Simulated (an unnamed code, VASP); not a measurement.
## ZnO: VASP beside the unnamed code

File INCAR:

```
ALGO = Normal
EDIFF = 1E-6
EDIFFG = -0.01
ENCUT = 600
GGA = CA
IBRION = 2
ISIF = 3
ISMEAR = 1
LASPH = T
LCHARG = F
LREAL = F
LWAVE = F
NELM = 60
NSW = 80
PREC = Accurate
SIGMA = 0.1
```

KPOINTS

```
k-points
0
Gamma
  12 12 4
```

POSCAR

```
ZnO
1.0
    3.2879671600      0.0000000000      0.0000000000
   -1.6439835800      2.8474630874      0.0000000000
    0.0000000000      0.0000000000      7.1304413500
Zn O
2 2
Direct
    0.0000000000      0.0000000000      0.7500000000
    0.0000000000      0.0000000000      0.2500000000
    0.3333333333      0.6666666667      0.2500000000
    0.6666666667      0.3333333333      0.7500000000
```

Input for the unnamed code:

```yaml
crystal:
  lattice:
    a: 3.28796716
    b: 3.28796716
    c: 7.13044135
    alpha: 90.0
    beta: 90.0
    gamma: 120.0
  space_group: 194
  atoms:
    - { symbol: Zn, position: [0.0, 0.0, 0.75] }
    - { symbol: O, position: [0.3333333333333333, 0.6666666666666666, 0.25] }
basis:
  ecutwfc: 510.0
kpoints:
  mp_grid:
    grid: [12, 12, 4]
hamiltonian:
  xc: lda
scf:
  occupations:
    method: cold
relax:
  cell: {}
```

Alike in both runs: task relaxation of cell and atoms; functional LDA; k mesh 12 × 12 × 4; no spin polarisation.

```csv
,VASP,unnamed code
version,VASP 6.6.1,unnamed code
potentials or method,"VASP PAW LDA potentials, release 64 (Zn, O), cutoff 600 eV","plane waves, PAW"
occupations,"methfessel-paxton of order 1, width 0.1 eV",cold
valence electrons in the cell,36,36
```

The unnamed code gave:

| Item | Value |
| --- | --- |
| relaxed volume (Å³/atom) | 12.99 |
| relaxed cell length with the largest relative difference (Å) | 3.203 |

Problem. Estimate VASP's values.

Solution. Relaxed volume (Å³/atom): 13.04; relaxed cell length with the largest relative difference (Å): 3.212.

LDA's correlation is that of Perdew and Zunger in VASP and of Perdew and Wang (1992) in the unnamed code.

Noted on VASP's run: the volume moved by over 15 %.
